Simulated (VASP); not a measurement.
# WSe2 (Amm2) in VASP: notebook

The runs below take WSe2 through single point, with PBE+D3(BJ).

Everything below comes from runs of VASP 6.6.1. Logs are shortened: lines on timing, memory, paths and dates and some standing lists are left out, and cuts for length are marked.

## Step 1: The cell of the first run

It takes space group Amm2 (No. 38, orthorhombic). The conventional cell has a = 7.496 Å, b = 3.492 Å, c = 4.913 Å, α = 90.00°, β = 90.00°, γ = 90.00°. Within 3.2 Å of W (site symmetry mm2) lie 6 Se at 2.44 to 2.64 Å and 4 W at 3.01 Å. Within 3.2 Å of Se (site symmetry m) lie 3 W at 2.44 to 2.64 Å and 4 Se at 3.01 Å.

## Step 2: Single point, PBE+D3(BJ)

INCAR reads:

```
SYSTEM = WSe2
PREC = Accurate ; ENCUT = 520
EDIFF = 1E-7 ; ISMEAR = 0
SIGMA = 0.05 ; LREAL = .False.
LASPH = .True. ; NELM = 60
ALGO = Normal ; ISIF = 2
LWAVE = .False. ; LCHARG = .False.
GGA = PE ; IVDW = 12
NBANDS = 20
```

KPOINTS reads:

```
regular mesh
0
Gamma
  9 9 4
  0 0 0
```

POSCAR reads:

```
WSe2
1.0
    3.4921195507      0.0000000000      0.0000000000
   -1.7460597753      2.4563272967      0.0000000000
    0.0000000000      0.0000000000      7.4960124464
W Se
1 2
Direct
    0.0000000000      0.0000000000      0.0000000000
    0.3333333333      0.6666666667      0.2405528385
    0.3333333333      0.6666666667      0.7594471615
```

Potentials or basis: VASP PAW PBE potentials, release 64 (W_sv, Se).

Launch:

```console
> cat potpaw_PBE.64/W_sv/POTCAR potpaw_PBE.64/Se/POTCAR > POTCAR
> mpirun -np 1 vasp_std > vasp.out
```

OUTCAR:

```text
SYSTEM = WSe2
   PREC = Accurate
   ENCUT = 520
   EDIFF = 1E-7
   ISMEAR = 0
   LREAL = .False.
   LASPH = .True.
   NELM = 60
   ISIF = 2
   GGA = PE
   IVDW = 12
 IVDW          = 12

 ion  position               nearest neighbor table
   1  0.000  0.000  0.000-   2 2.44   3 2.44   2 2.64   3 2.64   2 2.64   3 2.64
   2  0.333  0.667  0.241-   1 2.44   1 2.64   1 2.64
   3  0.333  0.667  0.759-   1 2.44   1 2.64   1 2.64

  Warning from LATTYP: Monoclinic adjustment (A1->A3, A2->A1, A3->A2)!
  LATTYP: Found a base centered orthorhombic cell.
 ALAT       =     3.4921195507
 B/A-ratio  =     1.4067830503
 C/A-ratio  =     2.1465509235

  Lattice vectors:

 A1 = (   1.7460597753,  -2.4563272967,   0.0000000000)
 A2 = (   1.7460597754,   2.4563272967,   0.0000000000)
 A3 = (   0.0000000000,   0.0000000000,   7.4960124464)

Analysis of symmetry for initial positions (statically):
=====================================================================
 Subroutine PRICEL returns:
 Original cell was already a primitive cell.

 Routine SETGRP: Setting up the symmetry group for a
 base centered orthorhombic supercell.

 Subroutine GETGRP returns: Found  4 space group operations
 (whereof  4 operations were pure point group operations)
 out of a pool of  8 trial point group operations.

The static configuration has the point symmetry C_2v.

Analysis of symmetry for dynamics (positions and initial velocities):
=====================================================================
 Subroutine PRICEL returns:
 Original cell was already a primitive cell.

 Routine SETGRP: Setting up the symmetry group for a
 base centered orthorhombic supercell.

 Subroutine GETGRP returns: Found  4 space group operations
 (whereof  4 operations were pure point group operations)
 out of a pool of  8 trial point group operations.

The dynamic configuration has the point symmetry C_2v.

 Subroutine INISYM returns: Found  4 space group operations
 (whereof  4 operations are pure point group operations),
 and found     1 'primitive' translations

----------------------------------------------------------------------------------------

                                     Primitive cell

  volume of cell :      64.2992

  direct lattice vectors                    reciprocal lattice vectors
     3.492119551  0.000000000  0.000000000     0.286359039  0.203555935  0.000000000
    -1.746059775  2.456327297  0.000000000     0.000000000  0.407111870  0.000000000
     0.000000000  0.000000000  7.496012446     0.000000000  0.000000000  0.133404261

  length of vectors
     3.492119551  3.013680230  7.496012446     0.351335336  0.407111870  0.133404261

  position of ions in fractional coordinates (direct lattice)
     0.000000000  0.000000000  0.000000000
     0.333333333  0.666666667  0.240552839
     0.333333333  0.666666667  0.759447161

  ion indices of the primitive-cell ions
   primitive index   ion index
                 1           1
                 2           2
                 3           3

----------------------------------------------------------------------------------------

 KPOINTS: regular mesh

Automatic generation of k-mesh.
 Grid dimensions read from file:
 generate k-points for:    9    9    4

 Generating k-lattice:

  Cartesian coordinates                     Fractional coordinates (reciprocal lattice)
     0.031817671  0.022617326  0.000000000     0.111111111 -0.000000000  0.000000000
     0.000000000  0.045234652  0.000000000     0.000000000  0.111111111  0.000000000
     0.000000000  0.000000000  0.033351065     0.000000000  0.000000000  0.250000000

  Length of vectors
     0.039037260  0.045234652  0.033351065

  Shift w.r.t. Gamma in fractional coordinates (k-lattice)
     0.000000000  0.000000000  0.000000000

 Subroutine IBZKPT returns following result:
 ===========================================

 Found     75 irreducible k-points:

 Following reciprocal coordinates:
            Coordinates               Weight
  0.000000  0.000000  0.000000      1.000000
  0.111111  0.000000  0.000000      4.000000
  0.222222 -0.000000  0.000000      4.000000
  0.333333  0.000000  0.000000      4.000000
  0.444444 -0.000000  0.000000      4.000000
  0.000000  0.111111  0.000000      2.000000
[... 16 lines left out ...]
  0.333333  0.333333  0.000000      2.000000
  0.000000  0.444444  0.000000      2.000000
 [... further k-points ...]
   k-points           NKPTS =     75   k-points in BZ     NKDIM =     75   number of bands    NBANDS=     20
   number of dos      NEDOS =    301   number of ions     NIONS =      3
   total plane-waves  NPLWV =  37632
   dimension x,y,z NGX =    28 NGY =   24 NGZ =   56
   dimension x,y,z NGXF=    56 NGYF=   48 NGZF=  112
   ions per type =               1   2
   NGX,Y,Z   is equivalent  to a cutoff of  13.33, 13.24, 12.42 a.u.
   NGXF,Y,Z  is equivalent  to a cutoff of  26.66, 26.48, 24.84 a.u.
 SYSTEM =  WSe2
   PREC   = accura    normal or accurate (medium, high low for compatibility)
   ISTART =      0    job   : 0-new  1-cont  2-samecut
   ICHARG =      2    charge: 1-file 2-atom 10-const
   ISPIN  =      1    spin polarized calculation?
   LNONCOLLINEAR =      F non collinear calculations
   LSORBIT =      F    spin-orbit coupling
   LASPH  =      T    aspherical Exc in radial PAW
   ENCUT  =  520.0 eV  38.22 Ry    6.18 a.u.   6.49  5.60 13.94*2*pi/ulx,y,z
   NELM   =     60;   NELMIN=  2; NELMDL= -5     # of ELM steps
   EDIFF  = 0.1E-06   stopping-criterion for ELM
   LREAL  =      F    real-space projection
   EDIFFG = 0.1E-05   stopping-criterion for IOM
   NSW    =      0    number of steps for IOM
   IBRION =     -1    ionic relax: 0-MD 1-quasi-New 2-CG
   NFREE  =      0    steps in history (QN), initial steepest desc. (CG)
   ISIF   =      2    stress and relaxation
   ISYM   =      2    0-nonsym 1-usesym 2-fastsym
   POTIM  = 0.5000    time-step for ionic-motion
   TEBEG  =    0.0;   TEEND  =   0.0 temperature during run
   PSTRESS=    0.0 pullay stress
   NELECT =      26.0000    total number of electrons
   NUPDOWN=      -1.0000    fix difference up-down
   EMIN   =  10.00;   EMAX   =-10.00  energy-range for DOS
   EFERMI =   0.00;   METHOD = LEGACY
   ISMEAR =     0;   SIGMA  =   0.05  broadening in eV -4-tet -1-fermi 0-gaus
   EFERMI_NEDOS =   21; number of points for ismear=-14 and -15
   IALGO  =     38    algorithm
   IMIX   =      4    mixing-type and parameters
     AMIX     =   0.40;   BMIX     =  1.00
     AMIX_MAG =   1.60;   BMIX_MAG =  1.00
  volume/ion in A,a.u.               =      21.43       144.64
  Fermi-wavevector in a.u.,A,eV,Ry     =   1.210591  2.287685 19.939750  1.465530
  Thomas-Fermi vector in A             =   2.346133
   LORBIT       =      0    0 simple, 1 ext, 2 COOP (PROOUT), +10 PAW based schemes
   GGA     = PE    functional components
   LHFCALC =     F    Hartree Fock is set to
   AEXX    =    0.0000 exact exchange contribution
   IVDW    =    12    specifies the selected vdW correction
   LEPSILON=     F    determine dielectric tensor
   LRPA    =     F    only Hartree local field effects (RPA)
 non-spin polarized calculation
 Gauss-broadening in eV      SIGMA  =   0.05
  energy-cutoff  :      520.00
  volume of cell :       64.30
 maximum number of plane-waves:      1764
 NGX is ok and might be reduce to    28

 number of electron      25.9999999 magnetization

 Free energy of the ion-electron system (eV)
  ---------------------------------------------------
  ext. energy  EPLUGINS =         0.00000000
  ---------------------------------------------------
  free energy    TOTEN  =       -20.52491385 eV

  energy without entropy =      -20.52491384  energy(sigma->0) =      -20.52491384

 E-fermi :   6.2148     XC(G=0): -10.2532

 val. band max:        6.0455744389   @ k =   0.4444  -0.0000   0.5000
 cond. band min:       6.3837250724   @ k =  -0.3333   0.1111   0.0000
 fundamental gap:      0.3381506335
 Fermi energy:         6.2148286293

 k-point     1 :       0.0000    0.0000    0.0000
  band No.  band energies     occupation
      1     -68.3798      2.00000
      2     -32.7628      2.00000
      3     -32.4931      2.00000
      4     -32.2648      2.00000
      5      -9.7330      2.00000
      6      -8.6800      2.00000
[... 12 lines left out ...]
     19      13.0103      0.00000
     20      14.7516      0.00000

 k-point     2 :       0.1111    0.0000    0.0000
  band No.  band energies     occupation
      1     -68.3775      2.00000
      2     -32.7557      2.00000
      3     -32.5172      2.00000
      4     -32.2899      2.00000
      5      -9.5409      2.00000
      6      -8.5621      2.00000
[... 12 lines left out ...]
     19      13.4783      0.00000
     20      15.1310      0.00000

 k-point     3 :       0.2222   -0.0000    0.0000
  band No.  band energies     occupation
      1     -68.3718      2.00000
      2     -32.7375      2.00000
      3     -32.5970      2.00000
      4     -32.3326      2.00000
      5      -9.0027      2.00000
      6      -8.2358      2.00000
[... 12 lines left out ...]
     19      13.4642      0.00000
     20      15.0120      0.00000

 k-point     4 :       0.3333    0.0000    0.0000
  band No.  band energies     occupation
      1     -68.3652      2.00000
      2     -32.7168      2.00000
      3     -32.7085      2.00000
      4     -32.3579      2.00000
      5      -8.2537      2.00000
      6      -7.7990      2.00000
[... 429 lines left out ...]
 k-point    23 :       0.3333    0.3333    0.0000
  band No.  band energies     occupation
      1     -68.3523      2.00000
      2     -32.7037      2.00000
      3     -32.6795      2.00000
      4     -32.6133      2.00000
      5      -6.8739      2.00000
      6      -6.8728      2.00000
[... 12 lines left out ...]
     19      12.2828      0.00000
     20      14.8452      0.00000

 k-point    24 :       0.0000    0.4444    0.0000
  band No.  band energies     occupation
      1     -68.3462      2.00000
      2     -32.7219      2.00000
      3     -32.6818      2.00000
      4     -32.6662      2.00000
      5      -6.6878      2.00000
      6      -6.6235      2.00000
[... 12 lines left out ...]
     19      11.9290      0.00000
     20      11.9411      0.00000

 [... further k-points ...]

------------------------ aborting loop because EDIFF is reached ----------------------------------------

 Edisp (eV)   -1.31885

 E8    (eV) :    -0.5891

  FORCE on cell =-STRESS in cart. coord.  units (eV):
  Direction    XX          YY          ZZ          XY          YZ          ZX
  --------------------------------------------------------------------------------------
  -------------------------------------------------------------------------------------
  Total      -1.77979    10.92441    -3.72352     0.00000     0.00000     0.00000
  in kB     -44.34791   272.20922   -92.78081     0.00000     0.00000     0.00000
  external pressure =       45.03 kB  Pullay stress =        0.00 kB

 VOLUME and BASIS-vectors are now :
 -----------------------------------------------------------------------------
  energy-cutoff  :      520.00
  volume of cell :       64.30
      direct lattice vectors                 reciprocal lattice vectors
     3.492119551  0.000000000  0.000000000     0.286359039  0.203555935  0.000000000
    -1.746059775  2.456327297  0.000000000     0.000000000  0.407111870  0.000000000
     0.000000000  0.000000000  7.496012446     0.000000000  0.000000000  0.133404261

 POSITION                                       TOTAL-FORCE (eV/Angst)
 -----------------------------------------------------------------------------------
      0.00000      0.00000      0.00000        -0.000000     -1.491603      0.000000
     -0.00000      1.63755      1.80319         0.000000      0.745801     -0.844860
     -0.00000      1.63755      5.69283         0.000000      0.745801      0.844860
 -----------------------------------------------------------------------------------
    total drift:                                0.000002     -0.000025     -0.000000

  FREE ENERGIE OF THE ION-ELECTRON SYSTEM (eV)
  ---------------------------------------------------
  free  energy   TOTEN  =       -21.8437616607 eV

  energy  without entropy=      -21.8437616530  energy(sigma->0) =      -21.84376166
```

Wall time 70 s (1 thread of AMD EPYC 7R13 (Zen 3), shared host); peak memory 0.22 GiB.

What came out:

* Free energy: -21.8438 eV
* Pressure: 4.5 GPa
* Largest force: 1.492 eV/Å
* Band gap on the k mesh: 0.34 eV (least direct gap 0.71 eV)
* Dispersion energy per atom: -0.440 eV

Forces on the atoms (eV/Å):
```
W    0.000 -1.492  0.000
Se   0.000  0.746 -0.845
Se   0.000  0.746  0.845
```

Stress tensor (GPa, compression positive):
```
-4.43  0.00  0.00
 0.00 27.22  0.00
 0.00  0.00 -9.28
```

Levels at points of the mesh, in eV from the valence-band top:
```csv
k point,band 9,band 10,band 11,band 12,band 13,band 14,band 15,band 16,band 17,band 18
"(0.00, 0.00, 0.00)",-3.11,-2.34,-1.29,-0.66,-0.59,1.93,1.98,3.15,3.41,4.23
"(0.00, 0.00, 0.50)",-3.48,-1.74,-1.31,-0.71,-0.48,1.93,2.00,3.32,3.38,5.31
```

Caveat: the cell differs from its parent crystal (strain +e along x and -e along y +0.1000, strain +e along z and -e/2 along x and y +0.0700); the stress differs along the axes, from -9 to 27 GPa; spin-orbit coupling is left out, which moves the levels of the heavy elements; forces of over 1 eV/Å act on the atoms, so gaps and moduli don't describe the material at rest.

## Step 3: Single point, PBE+D3(BJ)

INCAR reads:

```
SYSTEM = WSe2
PREC     = Accurate       ! precision mode
ENCUT    = 520            ! plane-wave cutoff, eV
EDIFF    = 1E-6           ! SCF threshold, eV
ISMEAR   = 0              ! smearing method
SIGMA    = 0.05           ! smearing width, eV
LREAL    = .False.        ! projectors in reciprocal space
LASPH    = .True.         ! aspherical terms in the spheres
NELM     = 80             ! most SCF steps
ALGO     = Normal         ! electronic algorithm
ISIF     = 2              ! what is computed and relaxed
LWAVE    = .False.        ! write WAVECAR
LCHARG   = .True.         ! write CHGCAR
GGA      = PE             ! functional
IVDW     = 12             ! dispersion correction
LELF     = .True.         ! ELF
LVHAR    = .True.       
NBANDS   = 20             ! bands
```

KPOINTS is that of step 2.

POSCAR reads:

```
WSe2
1.0
    3.7216485352      0.0000000000      0.0000000000
   -1.8608242676      2.6551052283      0.0000000000
    0.0000000000      0.0000000000      6.5152257712
W Se
1 2
Direct
    0.0000000000      0.0000000000      0.0000000000
    0.3333333333      0.6666666667      0.2405528385
    0.3333333333      0.6666666667      0.7594471615
```

Potentials or basis: VASP PAW PBE potentials, release 64 (W_sv, Se).

Launch:

```console
> cat potpaw_PBE.64/W_sv/POTCAR potpaw_PBE.64/Se/POTCAR > POTCAR
> mpirun -np 1 vasp_std > vasp.out
```

Run time: 54 s. Hardware: 1 thread of AMD EPYC 7R13 (Zen 3), shared host; peak memory 0.22 GiB.

Results (log left out):

```
Free energy                : -22.1425 eV
Pressure                   : 6.4 GPa
Largest force              : 2.662 eV/Å
Band gap on the k mesh     : 0.37 eV (least direct gap 1.25 eV)
Dispersion energy per atom : -0.437 eV
```

Forces in eV/Å, atoms in the order of the input:
```
W    0.000 -2.662  0.000
Se   0.000  1.331  1.464
Se   0.000  1.331 -1.464
```

Stress tensor (GPa, compression positive):
```
-9.32  0.00  0.00
 0.00 13.61  0.00
 0.00  0.00 14.83
```

Levels at points of the mesh, in eV from the valence-band top:
| k point | band 11 | band 12 | band 13 | band 14 | band 15 | band 16 |
| --- | --- | --- | --- | --- | --- | --- |
| (0.00, 0.00, 0.00) | -2.36 | -1.00 | -0.91 | 1.45 | 1.81 | 2.98 |
| (0.00, 0.00, 0.50) | -2.42 | -2.07 | 0.00 | 1.29 | 2.06 | 2.74 |

Caveat: the cell differs from its parent crystal (strain +e along x and -e along y +0.1000, strain +e along z and -e/2 along x and y -0.0700); the stress differs along the axes, from -9 to 15 GPa; spin-orbit coupling is left out, which moves the levels of the heavy elements; forces of over 1 eV/Å act on the atoms, so gaps and moduli don't describe the material at rest. A k mesh can miss the band edges.

## Step 4: Single point, PBE+D3(BJ)

INCAR reads:

```
SYSTEM = WSe2
ALGO = Normal
EDIFF = 1E-7
ENCUT = 520
GGA = PE
ISIF = 2
ISMEAR = 0
IVDW = 12
LASPH = .True.
LCHARG = .True.
LELF = .True.
LREAL = .False.
LVHAR = .True.
LWAVE = .False.
NBANDS = 20
NELM = 80
PREC = Accurate
SIGMA = 0.05
```

KPOINTS reads:

```
k-points
0
Gamma
  9 9 4
  0 0 0
```

POSCAR reads:

```
WSe2
1.0
    2.8363224520      0.0000000000      0.0000000000
   -1.4181612260      3.0242642439      0.0000000000
    0.0000000000      0.0000000000      7.4960124464
W Se
1 2
Direct
    0.0000000000      0.0000000000      0.0000000000
    0.3333333333      0.6666666667      0.2405528385
    0.3333333333      0.6666666667      0.7594471615
```

Launch:

```console
> cat potpaw_PBE.64/W_sv/POTCAR potpaw_PBE.64/Se/POTCAR > POTCAR
> mpirun -np 1 vasp_std > vasp.out
```

Wall time 75 s (1 thread of AMD EPYC 7R13 (Zen 3), shared host); peak memory 0.23 GiB.

Results (log left out):

- Free energy: -21.6748 eV
- Pressure: 5.1 GPa
- Largest force: 0.808 eV/Å
- Band gap on the k mesh: zero (bands 13 and 14 overlap by 0.82 eV)
- Dispersion energy per atom: -0.440 eV

Forces on the atoms (eV/Å):
```
W    0.000  0.808  0.000
Se   0.000 -0.404 -0.594
Se   0.000 -0.404  0.594
```

Stress tensor (GPa, compression positive):
```
 32.78   0.00   0.00
  0.00 -10.10   0.00
  0.00   0.00  -7.38
```

Levels at points of the mesh, in eV from the Fermi level:
```csv
k point,band 10,band 11,band 12,band 13,band 14,band 15,band 16,band 17
"(0.00, 0.00, 0.00)",-2.75,-2.22,-0.98,-0.50,0.96,1.12,3.36,3.56
"(0.00, 0.00, 0.50)",-2.32,-2.11,-0.98,-0.51,1.04,1.13,3.62,3.63
```

Caveat: the cell differs from its parent crystal (strain +e along x and -e along y -0.1000, strain +e along z and -e/2 along x and y +0.0700); the stress differs along the axes, from -10 to 33 GPa; spin-orbit coupling is left out, which moves the levels of the heavy elements.

## Step 5: Overview

| cell | gap on the mesh (eV) | pressure (GPa) | largest force (eV/Å) |
| --- | --- | --- | --- |
| a = 3.492, b = 3.014, c = 7.496 Å, angles 90.0, 90.0, 125.4°, 3 atoms | 0.34 | 4.5 | 1.49 |
| a = 3.722, b = 3.242, c = 6.515 Å, angles 90.0, 90.0, 125.0°, 3 atoms | 0.37 | 6.4 | 2.66 |
| a = 2.836, b = 3.340, c = 7.496 Å, angles 90.0, 90.0, 115.1°, 3 atoms | none | 5.1 | 0.81 |

Alike in all rows: task single point; level PBE+D3(BJ); potentials or basis VASP PAW PBE potentials, release 64 (W_sv, Se); no spin polarisation; k mesh 9 × 9 × 4; cutoff (eV) 520; smearing gaussian 0.05 eV.

Caveats: spin-orbit coupling is left out, which moves the levels of the heavy elements; forces of over 1 eV/Å act on the atoms, so gaps and moduli don't describe the material at rest (at least some runs); the stress differs along the axes, from -9 to 27 GPa (at least some runs); the stress differs along the axes, from -9 to 15 GPa (at least some runs); the stress differs along the axes, from -10 to 33 GPa (at least some runs).

Total energies depend on the potentials used, so only differences within one code and one set of settings carry meaning.
